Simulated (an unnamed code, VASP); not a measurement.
**One calculation of Na3SF, two programs**

```
CELL_PARAMETERS angstrom
-0.02176 -0.01591 4.55413
6.20983 0.03826 -0.03027
0.03826 6.34411 -0.02214
ATOMIC_POSITIONS crystal
Na 0.99893 0.80220 0.29107
Na 0.00700 0.67189 0.80335
Na 0.51735 0.50827 0.49419
Na 0.02653 0.20610 0.69957
Na 0.01007 0.31232 0.17803
Na 0.49285 0.01266 0.01576
S 0.51096 0.00382 0.50129
S 0.46450 0.47022 0.01885
F 0.00182 0.49714 0.48743
F 0.96998 0.01537 0.01047
```

Change from the starting cell: cell x1, atoms moved at random (sigma 0.1 Å) and cell strained at random (1.5 %), then relaxed without symmetry.

Alike in both runs: task relaxation of cell and atoms; functional PBE; k mesh 4 × 2 × 2; occupations gaussian, width 0.1 eV; no spin polarisation.

|  | VASP | unnamed code |
| --- | --- | --- |
| version | VASP 6.6.1 | unnamed code |
| potentials or method | VASP PAW PBE potentials, release 64 (Na_pv, S, F) | scalar-relativistic, plane waves, PAW |
| plane-wave cutoff (eV) | 600 | 420 |
| valence electrons in the cell | 68 | 80 |

The unnamed code gave:

| Property | Result |
| --- | --- |
| gap on the k mesh at the Fermi level, each at its own relaxed structure (eV) | 2.29 |
| relaxed volume (Å³/atom) | 17.92 |
| relaxed length of the cell vector where the two differ most in proportion (Å) | 6.275 |

Question: Which values does VASP return?

Answer: gap on the k mesh at the Fermi level, each at its own relaxed structure (eV): 2.30; relaxed volume (Å³/atom): 17.92; relaxed length of the cell vector where the two differ most in proportion (Å): 6.300.

VASP's potentials hold 68 valence electrons a cell and the unnamed code's 80, so a difference there can come from the potentials and not from the codes.

The k mesh is coarse, so the values compare programs but aren't converged.

Run times:

|  | VASP | unnamed code |
| --- | --- | --- |
| wall time | not given | 56 s |
| run on | 1 core | 1 thread |
| processor | Intel Xeon Platinum 8488C (Sapphire Rapids) | Intel Xeon at 2.5 GHz (Skylake/Cascade Lake) |
| launch command | `mpirun -np 1 vasp_std > vasp.out` | `dft run input.yaml --threads 1 --pin off --max-ram 2560MiB --backend cpu --events-out ev --progress --plain --runs-dir out` |

Each time is that of a single run on a host shared with other jobs, which can slow it. The unnamed code's time covers its whole relaxation, of 4 steps. The unnamed code was a development build.
